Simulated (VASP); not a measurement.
Wanted: the native input for a VASP 6.6.1 run.

- Task: single point
- Functional: RPBE
- Dispersion: D3(BJ)
- Potentials or basis: VASP PAW PBE potentials, release 64 (Co, O)
- Cutoff: 600 eV
- k mesh: 6 × 6 × 6
- Occupations: methfessel-paxton, width 0.2 eV
- Spin: collinear spin, zero start
- Starting moments: [0.0, 0.0] μB
- Fixed moment: 0 μB
- Dipole correction: no
- Further INCAR settings: ALGO = Normal; EDIFF = 1e-06; NBANDS = 18

The structure of CoO lies in POSCAR:

```
CoO
1.0
   -1.5080000000      1.5080000000      2.1072475400
    1.5080000000     -1.5080000000      2.1072475400
    1.5080000000      1.5080000000     -2.1072475400
Co O
1 1
Direct
    0.0000000000      0.0000000000      0.0000000000
    0.5000000000      0.5000000000      0.0000000000
```

These files were run (other wordings do the same):

INCAR

```
PREC = Accurate ; ENCUT = 600
EDIFF = 1E-6 ; ISMEAR = 1
SIGMA = 0.2 ; LREAL = False
LASPH = True ; NELM = 200
ALGO = Normal ; ISIF = 2
LWAVE = False ; LCHARG = True
ISPIN = 2 ; MAGMOM = 0 0
LORBIT = 11 ; NUPDOWN = 0.0
LMAXMIX = 4 ; GGA = RP
IVDW = 12 ; LELF = True
LVHAR = True ; NBANDS = 18
GGA_COMPAT = False
```

KPOINTS

```
regular mesh
0
Gamma
  6 6 6
```

Potentials or basis: VASP PAW PBE potentials, release 64 (Co, O).

The run is started by

```bash
$ cat potpaw_PBE.64/Co/POTCAR potpaw_PBE.64/O/POTCAR > POTCAR
$ mpirun -np 1 vasp_std > vasp.out
```

Results of the run:

```json
{
  "Pressure": "203.9 GPa",
  "Net moment": "0.00 μB per cell",
  "Valence electrons inside the program's atomic spheres": "Co 7.91; O 4.93",
  "Dispersion energy per atom": "-1.099 eV"
}
```

Caveat: the k points lie up to 0.43 Å⁻¹ apart; three body term missing; the dispersion term is far too large for a dense solid, which distorts pressure and volume; the PAW data sets were made with another functional, which shifts forces and pressure a little; the total moment is fixed, so each spin has its own Fermi level.

It took 55 s on 1 thread of Intel Xeon 8259CL, on a shared host, peak memory 0.14 GiB.
